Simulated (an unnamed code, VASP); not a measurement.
# CdS in VASP and in the unnamed code

```
CELL_PARAMETERS angstrom
4.36400 0.00000 0.00000
-2.18200 3.77933 0.00000
0.00000 0.00000 5.69005
ATOMIC_POSITIONS crystal
Cd 0.33333 0.66667 0.25000
Cd 0.66667 0.33333 0.75000
S 0.66667 0.33333 0.25000
S 0.33333 0.66667 0.75000
```

Alike in both runs: task single point; functional r2SCAN; k mesh 6 × 6 × 4; no spin polarisation.

|  | VASP | unnamed code |
| --- | --- | --- |
| version | VASP 6.6.1 | unnamed code |
| potentials or method | VASP PAW PBE potentials, release 64 (Cd, S) | plane waves, PAW |
| plane-wave cutoff (eV) | 520 | 500 |
| occupations | gaussian, width 0.01 eV | fixed |
| valence electrons in the cell | 36 | 52 |

```csv
,VASP,unnamed code,unnamed code less VASP
gap on the k mesh at the Fermi level (eV),1.49,1.51,+0.021
pressure (GPa),2.6,2.1,-0.43
"traceless stress, the component that is largest in VASP (GPa)",-0.41,-0.36,+0.049
```

VASP's potentials were made for PBE, not for r2SCAN. VASP's potentials hold 36 valence electrons a cell and the unnamed code's 52, so a difference there can come from the potentials and not from the codes.

Time and hardware:

|  | VASP | unnamed code |
| --- | --- | --- |
| wall time | not given | 4.9 s |
| run on | 1 core | 2 threads |
| processor | Intel Xeon Platinum 8259CL (Skylake/Cascade Lake) | Arm Neoverse V1 |
| launch command | `mpirun -np 1 vasp_std > vasp.out` | `dft run input.yaml --threads 2 --pin off --max-ram 2764MiB --backend cpu --events-out ev --progress --plain --runs-dir out` |

Each time is that of a single run on a shared host, so it is rough. A run may also have computed things that aren't shown. The unnamed code was a development build.
